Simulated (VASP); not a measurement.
Write the native input for VASP 6.6.1 that does the following.

```
Task                   : single point
Functional             : PBE
Dispersion             : D3(BJ)
Potentials or basis    : VASP PAW PBE potentials, release 64 (Nb_sv, S, Te)
Cutoff                 : 400 eV
k mesh                 : 12 × 12 × 1
Occupations            : gaussian, width 0.1 eV
Spin                   : no spin polarisation
Dipole correction      : yes
Further INCAR settings : ALGO = Normal; EDIFF = 1e-06; NBANDS = 34; NELMDL = -8
```

The structure of NbTeS lies in POSCAR:

```
NbTeS
1.0
    3.4867845546      0.0000000000      0.0000000000
   -1.7433922773      3.0196440018      0.0000000000
    0.0000000000      0.0000000000     24.2706554509
Nb S Te
2 2 2
Direct
    0.0000000000      0.0000000000      0.2664253258
    0.1666666667      0.6666666667      0.5455825055
    0.3333333333      0.6666666667      0.3248914205
    0.5000000000      1.3333333333      0.6040486002
    0.6666666667      0.3333333333      0.1854090842
    0.8333333333      1.0000000000      0.4645662639
```

This cell differs from its parent crystal: layers slid over each other.

The input as run:

INCAR

```
SYSTEM = NbTeS
PREC = Accurate
ENCUT = 400
EDIFF = 1E-6
ISMEAR = 0
SIGMA = 0.1
LREAL = .FALSE.
LASPH = .TRUE.
NELM = 120
ALGO = Normal
ISIF = 2
LWAVE = .FALSE.
LCHARG = .FALSE.
LDIPOL = .TRUE.
IDIPOL = 3
DIPOL = 0.5 0.5 0.398
GGA = PE
IVDW = 12
NBANDS = 34
GGA_COMPAT = .FALSE.
NELMDL = -8
```

KPOINTS

```
regular mesh
0
G
  12 12 1
  0 0 0
```

Potentials or basis: VASP PAW PBE potentials, release 64 (Nb_sv, S, Te).

Launch:

```sh
$ cat potpaw_PBE.64/Nb_sv/POTCAR potpaw_PBE.64/S/POTCAR potpaw_PBE.64/Te/POTCAR > POTCAR
$ mpirun -np 1 vasp_std > vasp.out
```

Results of the run:

```yaml
Largest_force: 0.122 eV/Å
Band_gap_on_the_k_mesh: zero (bands 25 and 26 overlap by 1.58 eV)
Dispersion_energy_per_atom: -0.402 eV
```

Caveat: the cell differs from its parent crystal (layers slid over each other); spin-orbit coupling is left out, which moves the levels of the heavy elements.

Run time: 21 min on 1 thread of Oxide Virtual Turin-like Processor, with other jobs on the host, peak memory 0.53 GiB.
